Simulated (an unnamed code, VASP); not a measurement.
# NaCl in VASP and in the unnamed code

POSCAR

```
NaCl
1.0
    0.0000000000      2.7978539525      2.7978539525
    2.7978539525      0.0000000000      2.7978539525
    2.7978539525      2.7978539525      0.0000000000
Na Cl
1 1
Direct
    0.0000000000      0.0000000000      0.0000000000
    0.5000000000      0.5000000000      0.5000000000
```

Contents of INCAR.step1:

```
SYSTEM = NaCl
PREC = Accurate ; ENCUT = 550
ISMEAR = 0 ; SIGMA = 0.02
LREAL = .False. ; LASPH = .True.
NELM = 120 ; NBANDS = 14
GGA = PE ; ALGO = Normal
EDIFF = 1E-5 ; LWAVE = .True.
LCHARG = .False. ; GGA_COMPAT = .False.
```

File INCAR.step2:

```
SYSTEM = NaCl
PREC = Accurate ; ENCUT = 550
EDIFF = 1E-6 ; ISMEAR = 0
SIGMA = 0.02 ; LREAL = .False.
LASPH = .True. ; NELM = 120
ALGO = Normal ; ISIF = 2
LWAVE = .False. ; LCHARG = .True.
METAGGA = R2SCAN ; LMIXTAU = .True.
LELF = .True. ; LVHAR = .True.
NBANDS = 14 ; ISTART = 1
GGA_COMPAT = .False.
```

Contents of KPOINTS:

```
regular mesh
0
Gamma
  8 8 8
  0 0 0
```

Input for the unnamed code:

```yaml
crystal:
  lattice:
    - [0.0, 2.7978539525, 2.7978539525]
    - [2.7978539525, 0.0, 2.7978539525]
    - [2.7978539525, 2.7978539525, 0.0]
  atoms:
    - { symbol: Na, position: [0.0, 0.0, 0.0] }
    - { symbol: Cl, position: [0.5, 0.5, 0.5] }
basis:
  ecutwfc: 500
kpoints:
  mp_grid: { grid: [8, 8, 8] }
hamiltonian:
  xc: r2scan
scf:
  occupations: { method: gaussian, width: 0.02 }
output:
  forces: true
  stress: true
  eigenvalues: true
```

Alike in both runs: task single point; functional r2SCAN; k mesh 8 × 8 × 8; occupations gaussian, width 0.02 eV; no spin polarisation.

|  | VASP | unnamed code |
| --- | --- | --- |
| version | VASP 6.6.1 | unnamed code |
| potentials or method | VASP PAW PBE potentials, release 64 (Na_pv, Cl) | scalar-relativistic, plane waves, PAW |
| plane-wave cutoff (eV) | 550 | 500 |
| valence electrons in the cell | 14 | 16 |

|  | VASP | unnamed code | unnamed code less VASP |
| --- | --- | --- | --- |
| gap on the k mesh at the Fermi level (eV) | 6.02 | 6.00 | -0.023 |
| least direct gap on the mesh (eV) | 6.02 | 6.00 | -0.023 |
| pressure (GPa) | 0.0 | 0.2 | +0.16 |

VASP's potentials were made for PBE, not for r2SCAN. VASP's potentials hold 14 valence electrons a cell and the unnamed code's 16, so a difference there can come from the potentials and not from the codes.

Time and hardware:

|  | VASP | unnamed code |
| --- | --- | --- |
| wall time | not given | 2.9 s |
| run on | 1 core | 1 thread |
| processor | Intel Xeon Platinum 8375C (Ice Lake) | not recorded |
| launch command | `mpirun -np 1 vasp_std > vasp.out` | `dft run input.yaml --threads 1 --pin off --max-ram 1331MiB --backend cpu --events-out ev --progress --plain --runs-dir out` |

Each run was timed once on a host shared with other jobs, which can slow it. A run may also have computed things that aren't shown. The unnamed code was a development build. These times show the scale of the cost.
